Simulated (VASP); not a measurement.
# SnSe2 (P-3m1) in VASP: further runs

The runs below take SnSe2 through single point, with PBEsol.

Program: VASP 6.6.1. These are calculated values, not measurements. Logs are shortened: lines on timing, memory, paths and dates and some standing lists are left out, and cuts for length are marked.

**1. The cell of the first run**

Symmetry: P-3m1, No. 164, trigonal system. Conventional cell: a = 3.811 Å, b = 3.811 Å, c = 6.136 Å, α = 90.00°, β = 90.00°, γ = 120.00°. Sn (site symmetry -3m) has 6 Se at 2.68 Å within 3.5 Å. Within 3.5 Å of Se (site symmetry 3m) lie 3 Sn at 2.68 Å.

**2. Single point, PBEsol**

File INCAR:

```
ALGO = Normal ; EDIFF = 1E-6
ENCUT = 500 ; GGA = PS
GGA_COMPAT = F ; ISIF = 2
ISMEAR = -1 ; LASPH = T
LCHARG = T ; LELF = T
LREAL = F ; LVHAR = T
LWAVE = F ; NBANDS = 20
NELM = 120 ; PREC = Accurate
SIGMA = 0.05
```

File KPOINTS:

```
k-points
0
Gamma
  6 6 4
```

File POSCAR:

```
SnSe2
1.0
    3.8110000000      0.0000000000      0.0000000000
   -1.9055000000      3.3004200000      0.0000000000
    0.0000000000      0.0000000000      6.1360000000
Sn Se
1 2
Direct
    0.0000000000      0.0000000000      0.0000000000
    0.3333333333      0.6666666667      0.2490000000
    0.6666666667      0.3333333333      0.7510000000
```

Potentials or basis: VASP PAW PBE potentials, release 64 (Sn_d, Se).

Launch:

```bash
$ cat potpaw_PBE.64/Sn_d/POTCAR potpaw_PBE.64/Se/POTCAR > POTCAR
$ mpirun -np 1 vasp_std > vasp.out
```

OUTCAR:

```text
EDIFF = 1E-6
   ENCUT = 500
   GGA = PS
   ISIF = 2
   ISMEAR = -1
   LASPH = T
   LREAL = F
   NELM = 120
   PREC = Accurate

 ion  position               nearest neighbor table
   1  0.000  0.000  0.000-   2 2.68   3 2.68   3 2.68   2 2.68   3 2.68   2 2.68
   2  0.333  0.667  0.249-   1 2.68   1 2.68   1 2.68
   3  0.667  0.333  0.751-   1 2.68   1 2.68   1 2.68

  LATTYP: Found a hexagonal cell.
 ALAT       =     3.8110000000
 C/A-ratio  =     1.6100760955

  Lattice vectors:

 A1 = (   3.8110000000,   0.0000000000,   0.0000000000)
 A2 = (  -1.9055000000,   3.3004200000,   0.0000000000)
 A3 = (   0.0000000000,   0.0000000000,   6.1360000000)

Analysis of symmetry for initial positions (statically):
=====================================================================
 Subroutine PRICEL returns:
 Original cell was already a primitive cell.

 Routine SETGRP: Setting up the symmetry group for a
 hexagonal supercell.

 Subroutine GETGRP returns: Found 12 space group operations
 (whereof 12 operations were pure point group operations)
 out of a pool of 24 trial point group operations.

The static configuration has the point symmetry D_3d.

Analysis of symmetry for dynamics (positions and initial velocities):
=====================================================================
 Subroutine PRICEL returns:
 Original cell was already a primitive cell.

 Routine SETGRP: Setting up the symmetry group for a
 hexagonal supercell.

 Subroutine GETGRP returns: Found 12 space group operations
 (whereof 12 operations were pure point group operations)
 out of a pool of 24 trial point group operations.

The dynamic configuration has the point symmetry D_3d.

 Subroutine INISYM returns: Found 12 space group operations
 (whereof 12 operations are pure point group operations),
 and found     1 'primitive' translations

----------------------------------------------------------------------------------------

                                     Primitive cell

  volume of cell :      77.1780

  direct lattice vectors                    reciprocal lattice vectors
     3.811000000  0.000000000  0.000000000     0.262398321  0.151495870  0.000000000
    -1.905500000  3.300420000  0.000000000     0.000000000  0.302991740  0.000000000
     0.000000000  0.000000000  6.136000000     0.000000000  0.000000000  0.162972621

  length of vectors
     3.811000000  3.810997563  6.136000000     0.302991547  0.302991740  0.162972621

  position of ions in fractional coordinates (direct lattice)
     0.000000000  0.000000000  0.000000000
     0.333333333  0.666666667  0.249000000
     0.666666667  0.333333333  0.751000000

  ion indices of the primitive-cell ions
   primitive index   ion index
                 1           1
                 2           2
                 3           3

----------------------------------------------------------------------------------------

 KPOINTS: k-points

Automatic generation of k-mesh.
 Grid dimensions read from file:
 generate k-points for:    6    6    4

 Generating k-lattice:

  Cartesian coordinates                     Fractional coordinates (reciprocal lattice)
     0.043733053  0.025249312  0.000000000     0.166666667  0.000000000  0.000000000
     0.000000000  0.050498623  0.000000000     0.000000000  0.166666667  0.000000000
     0.000000000  0.000000000  0.040743155     0.000000000  0.000000000  0.250000000

  Length of vectors
     0.050498591  0.050498623  0.040743155

  Shift w.r.t. Gamma in fractional coordinates (k-lattice)
     0.000000000  0.000000000  0.000000000

 Subroutine IBZKPT returns following result:
 ===========================================

 Found     24 irreducible k-points:

 Following reciprocal coordinates:
            Coordinates               Weight
  0.000000  0.000000  0.000000      1.000000
  0.166667 -0.000000  0.000000      6.000000
  0.333333  0.000000  0.000000      6.000000
  0.500000 -0.000000  0.000000      3.000000
  0.166667  0.166667  0.000000      6.000000
  0.333333  0.166667  0.000000     12.000000
[... 16 lines left out ...]
  0.333333  0.166667  0.500000     12.000000
  0.333333  0.333333  0.500000      2.000000
   k-points           NKPTS =     24   k-points in BZ     NKDIM =     24   number of bands    NBANDS=     20
   number of dos      NEDOS =    301   number of ions     NIONS =      3
   total plane-waves  NPLWV =  37632
   dimension x,y,z NGX =    28 NGY =   28 NGZ =   48
   dimension x,y,z NGXF=    56 NGYF=   56 NGZF=   96
   ions per type =               1   2
   NGX,Y,Z   is equivalent  to a cutoff of  12.21, 12.21, 13.00 a.u.
   NGXF,Y,Z  is equivalent  to a cutoff of  24.43, 24.43, 26.01 a.u.
 SYSTEM =  unknown system
   PREC   = accura    normal or accurate (medium, high low for compatibility)
   ISTART =      0    job   : 0-new  1-cont  2-samecut
   ICHARG =      2    charge: 1-file 2-atom 10-const
   ISPIN  =      1    spin polarized calculation?
   LNONCOLLINEAR =      F non collinear calculations
   LSORBIT =      F    spin-orbit coupling
   LASPH  =      T    aspherical Exc in radial PAW
   ENCUT  =  500.0 eV  36.75 Ry    6.06 a.u.   6.95  6.95 11.19*2*pi/ulx,y,z
   NELM   =    120;   NELMIN=  2; NELMDL= -5     # of ELM steps
   EDIFF  = 0.1E-05   stopping-criterion for ELM
   LREAL  =      F    real-space projection
   EDIFFG = 0.1E-04   stopping-criterion for IOM
   NSW    =      0    number of steps for IOM
   IBRION =     -1    ionic relax: 0-MD 1-quasi-New 2-CG
   NFREE  =      0    steps in history (QN), initial steepest desc. (CG)
   ISIF   =      2    stress and relaxation
   ISYM   =      2    0-nonsym 1-usesym 2-fastsym
   POTIM  = 0.5000    time-step for ionic-motion
   TEBEG  =    0.0;   TEEND  =   0.0 temperature during run
   PSTRESS=    0.0 pullay stress
   NELECT =      26.0000    total number of electrons
   NUPDOWN=      -1.0000    fix difference up-down
   EMIN   =  10.00;   EMAX   =-10.00  energy-range for DOS
   EFERMI =   0.00;   METHOD = LEGACY
   ISMEAR =    -1;   SIGMA  =   0.05  broadening in eV -4-tet -1-fermi 0-gaus
   EFERMI_NEDOS =   21; number of points for ismear=-14 and -15
   IALGO  =     38    algorithm
   IMIX   =      4    mixing-type and parameters
     AMIX     =   0.40;   BMIX     =  1.00
     AMIX_MAG =   1.60;   BMIX_MAG =  1.00
  volume/ion in A,a.u.               =      25.73       173.61
  Fermi-wavevector in a.u.,A,eV,Ry     =   1.139116  2.152618 17.654732  1.297586
  Thomas-Fermi vector in A             =   2.275820
   LORBIT       =      0    0 simple, 1 ext, 2 COOP (PROOUT), +10 PAW based schemes
   GGA     = PS    functional components
   LHFCALC =     F    Hartree Fock is set to
   AEXX    =    0.0000 exact exchange contribution
   IVDW    =     0    specifies the selected vdW correction
   LEPSILON=     F    determine dielectric tensor
   LRPA    =     F    only Hartree local field effects (RPA)
 non-spin polarized calculation
  energy-cutoff  :      500.00
  volume of cell :       77.18
 maximum number of plane-waves:      1968
   NGX = 13   NGY = 13   NGZ = 23

 number of electron      26.0000006 magnetization

 Free energy of the ion-electron system (eV)
  ---------------------------------------------------
  ext. energy  EPLUGINS =         0.00000000
  ---------------------------------------------------
  free energy    TOTEN  =       -12.93304162 eV

  energy without entropy =      -12.93299221  energy(sigma->0) =      -12.93301692

 E-fermi :   4.4271     XC(G=0):  -9.6371

 val. band max:        4.0604852601   @ k =   0.0000   0.0000   0.0000
 cond. band min:       4.8002430976   @ k =   0.5000  -0.0000   0.2500
 fundamental gap:      0.7397578375
 Fermi energy:         4.4270679778

 k-point     1 :       0.0000    0.0000    0.0000
  band No.  band energies     occupation
      1     -17.1107      2.00000
      2     -17.1106      2.00000
      3     -17.0724      2.00000
      4     -17.0559      2.00000
      5     -17.0559      2.00000
      6      -9.9722      2.00000
[... 12 lines left out ...]
     19      12.9475      0.00000
     20      12.9475      0.00000

 k-point     2 :       0.1667   -0.0000    0.0000
  band No.  band energies     occupation
      1     -17.1251      2.00000
      2     -17.1021      2.00000
      3     -17.0663      2.00000
      4     -17.0595      2.00000
      5     -17.0530      2.00000
      6      -9.6947      2.00000
[... 12 lines left out ...]
     19      12.2240      0.00000
     20      13.2077      0.00000

 k-point     3 :       0.3333    0.0000    0.0000
  band No.  band energies     occupation
      1     -17.1572      2.00000
      2     -17.0927      2.00000
      3     -17.0745      2.00000
      4     -17.0431      2.00000
      5     -17.0396      2.00000
      6      -8.9491      2.00000
[... 12 lines left out ...]
     19      12.8743      0.00000
     20      13.7310      0.00000

 k-point     4 :       0.5000   -0.0000    0.0000
  band No.  band energies     occupation
      1     -17.1738      2.00000
      2     -17.0913      2.00000
      3     -17.0794      2.00000
      4     -17.0335      2.00000
      5     -17.0294      2.00000
      6      -8.2926      2.00000
[... 12 lines left out ...]
     19      13.9241      0.00000
     20      14.6084      0.00000

 k-point     5 :       0.1667    0.1667    0.0000
  band No.  band energies     occupation
      1     -17.1420      2.00000
      2     -17.1008      2.00000
      3     -17.0658      2.00000
      4     -17.0580      2.00000
      5     -17.0403      2.00000
      6      -9.1769      2.00000
[... 12 lines left out ...]
     19      10.9532      0.00000
     20      14.1273      0.00000

 k-point     6 :       0.3333    0.1667    0.0000
  band No.  band energies     occupation
      1     -17.1580      2.00000
      2     -17.1042      2.00000
      3     -17.0700      2.00000
      4     -17.0437      2.00000
      5     -17.0321      2.00000
      6      -8.3709      2.00000
[... 12 lines left out ...]
     19      12.4705      0.00000
     20      13.9748      0.00000

 k-point     7 :       0.3333    0.3333    0.0000
  band No.  band energies     occupation
      1     -17.1335      2.00000
      2     -17.1335      2.00000
      3     -17.0519      2.00000
      4     -17.0519      2.00000
      5     -17.0380      2.00000
      6      -7.8187      2.00000
[... 12 lines left out ...]
     19      12.3537      0.00000
     20      12.3537      0.00000
[... 277 lines left out ...]
 k-point    20 :       0.3333    0.0000    0.5000
  band No.  band energies     occupation
      1     -17.1574      2.00000
      2     -17.0927      2.00000
      3     -17.0746      2.00000
      4     -17.0429      2.00000
      5     -17.0396      2.00000
      6      -8.8036      2.00000
[... 12 lines left out ...]
     19      13.5838      0.00000
     20      13.7568      0.00000

 k-point    21 :       0.5000   -0.0000    0.5000
  band No.  band energies     occupation
      1     -17.1740      2.00000
      2     -17.0913      2.00000
      3     -17.0794      2.00000
      4     -17.0334      2.00000
      5     -17.0294      2.00000
      6      -8.1965      2.00000
[... 12 lines left out ...]
     19      13.7731      0.00000
     20      14.6626      0.00000

 k-point    22 :       0.1667    0.1667    0.5000
  band No.  band energies     occupation
      1     -17.1422      2.00000
      2     -17.1008      2.00000
      3     -17.0659      2.00000
      4     -17.0579      2.00000
      5     -17.0402      2.00000
      6      -9.0220      2.00000
[... 12 lines left out ...]
     19      12.0189      0.00000
     20      13.1287      0.00000

 k-point    23 :       0.3333    0.1667    0.5000
  band No.  band energies     occupation
      1     -17.1582      2.00000
      2     -17.1043      2.00000
      3     -17.0700      2.00000
      4     -17.0436      2.00000
      5     -17.0320      2.00000
      6      -8.2646      2.00000
[... 12 lines left out ...]
     19      12.3680      0.00000
     20      13.6274      0.00000

 k-point    24 :       0.3333    0.3333    0.5000
  band No.  band energies     occupation
      1     -17.1336      2.00000
      2     -17.1336      2.00000
      3     -17.0519      2.00000
      4     -17.0519      2.00000
      5     -17.0379      2.00000
      6      -7.8040      2.00000
[... 12 lines left out ...]
     19      12.9863      0.00000
     20      13.0267      0.00000

------------------------ aborting loop because EDIFF is reached ----------------------------------------

  FORCE on cell =-STRESS in cart. coord.  units (eV):
  Direction    XX          YY          ZZ          XY          YZ          ZX
  --------------------------------------------------------------------------------------
  -------------------------------------------------------------------------------------
  Total        1.0137745      1.0137727      1.8345001     -0.0000000      0.0000000     -0.0000000
  in kB       21.0454599     21.0454241     38.0833203     -0.0000000      0.0000000     -0.0000000
  external PRESSURE =      26.7247348 kB  Pullay stress =       0.0000000 kB

 VOLUME and BASIS-vectors are now :
 -----------------------------------------------------------------------------
  energy-cutoff  :      500.00
  volume of cell :       77.18
      direct lattice vectors                 reciprocal lattice vectors
     3.811000000  0.000000000  0.000000000     0.262398321  0.151495870  0.000000000
    -1.905500000  3.300420000  0.000000000     0.000000000  0.302991740  0.000000000
     0.000000000  0.000000000  6.136000000     0.000000000  0.000000000  0.162972621

 POSITION                                       TOTAL-FORCE (eV/Angst)
 -----------------------------------------------------------------------------------
      0.00000      0.00000      0.00000        -0.000000      0.000000     -0.000000
     -0.00000      2.20028      1.52786         0.000000     -0.000000      0.613621
      1.90550      1.10014      4.60814        -0.000000      0.000000     -0.613621
 -----------------------------------------------------------------------------------
    total drift:                                0.000000      0.000000      0.000000

  FREE ENERGIE OF THE ION-ELECTRON SYSTEM (eV)
  ---------------------------------------------------
  free  energy   TOTEN  =       -12.9330416240 eV

  energy  without entropy=      -12.9329922107  energy(sigma->0) =      -12.93301692
```

Run time: 40 s. Hardware: 1 thread of Intel Xeon 8481C, shared host; peak memory 0.2 GiB.

Results:

* Free energy: -12.9330 eV
* Pressure: 2.7 GPa
* Largest force: 0.614 eV/Å
* Band gap on the k mesh: 0.74 eV (least direct gap 1.00 eV)

Forces on the atoms (eV/Å):
```
Sn   0.000  0.000  0.000
Se   0.000  0.000  0.614
Se   0.000  0.000 -0.614
```

Levels at points of the mesh, in eV from the valence-band top:
```tsv
k point	band 10	band 11	band 12	band 13	band 14	band 15	band 16	band 17
(0.00, 0.00, 0.00)	-0.71	-0.39	-0.39	0.00	1.00	2.83	4.58	4.58
(0.50, 0.00, 0.00)	-2.94	-2.71	-1.23	-0.30	1.09	3.69	5.33	5.43
(0.00, 0.00, 0.50)	-0.80	-0.80	-0.24	-0.24	2.39	2.80	4.30	4.30
(0.50, 0.00, 0.50)	-2.54	-2.01	-0.86	-0.70	0.81	4.15	4.75	5.74
```

Caveat: semilocal functionals underestimate gaps, and a narrow one can read as zero; the PAW data sets were made with another functional, which shifts forces and pressure a little; spin-orbit coupling is left out, which moves the levels of the heavy elements; this functional lacks dispersion, which binds layers or chains, so the pressure and a relaxed spacing across them are unreliable. A k mesh can miss the band edges.

**3. Single point, PBEsol**

This run uses another cell than the first one, of 25.98 Å³/atom.

File INCAR:

```
SYSTEM = SnSe2
PREC = Accurate
ENCUT = 500
EDIFF = 1E-6
ISMEAR = -1
SIGMA = 0.05
LREAL = .FALSE.
LASPH = .TRUE.
NELM = 120
ALGO = Normal
ISIF = 2
LWAVE = .FALSE.
LCHARG = .FALSE.
GGA = PS
NBANDS = 20
GGA_COMPAT = .FALSE.
```

File KPOINTS:

```
Automatic mesh
0
G
  6 6 4
  0 0 0
```

File POSCAR:

```
SnSe2
1.0
    3.8300550000      0.0000000000      0.0000000000
   -1.9150275000      3.3169221000      0.0000000000
    0.0000000000      0.0000000000      6.1360000000
Sn Se
1 2
Direct
    0.0000000000      0.0000000000      0.0000000000
    0.3333333333      0.6666666667      0.2490000000
    0.6666666667      0.3333333333      0.7510000000
```

Potentials or basis: VASP PAW PBE potentials, release 64 (Sn_d, Se).

Launch:

```bash
$ cat potpaw_PBE.64/Sn_d/POTCAR potpaw_PBE.64/Se/POTCAR > POTCAR
$ mpirun -np 1 vasp_std > vasp.out
```

It took 39 s on 1 thread of Intel Xeon 8481C, shared host; peak memory 0.2 GiB.

Results (log left out):

```yaml
Free_energy: -12.9412 eV
Pressure: 1.9 GPa
Largest_force: 0.542 eV/Å
Band_gap_on_the_k_mesh: 0.70 eV (least direct gap 0.90 eV)
```

Forces in eV/Å, atoms in the order of the input:
```
Sn   0.000  0.000  0.000
Se   0.000  0.000  0.542
Se   0.000  0.000 -0.542
```

Stress tensor (GPa, compression positive):
```
1.24 0.00 0.00
0.00 1.24 0.00
0.00 0.00 3.23
```

Levels at points of the mesh, in eV from the valence-band top:
| k point | band 10 | band 11 | band 12 | band 13 | band 14 | band 15 | band 16 | band 17 |
| --- | --- | --- | --- | --- | --- | --- | --- | --- |
| (0.00, 0.00, 0.00) | -0.74 | -0.44 | -0.44 | 0.00 | 0.90 | 2.77 | 4.51 | 4.51 |
| (0.50, 0.00, 0.00) | -2.92 | -2.72 | -1.23 | -0.33 | 1.05 | 3.64 | 5.32 | 5.37 |
| (0.00, 0.00, 0.50) | -0.83 | -0.83 | -0.28 | -0.28 | 2.29 | 2.73 | 4.24 | 4.24 |
| (0.50, 0.00, 0.50) | -2.55 | -2.00 | -0.87 | -0.73 | 0.78 | 4.12 | 4.75 | 5.75 |

Caveat: semilocal functionals underestimate gaps, and a narrow one can read as zero; the PAW data sets were made with another functional, which shifts forces and pressure a little; spin-orbit coupling is left out, which moves the levels of the heavy elements; this functional lacks dispersion, which binds layers or chains, so the pressure and a relaxed spacing across them are unreliable. A k mesh can miss the band edges.
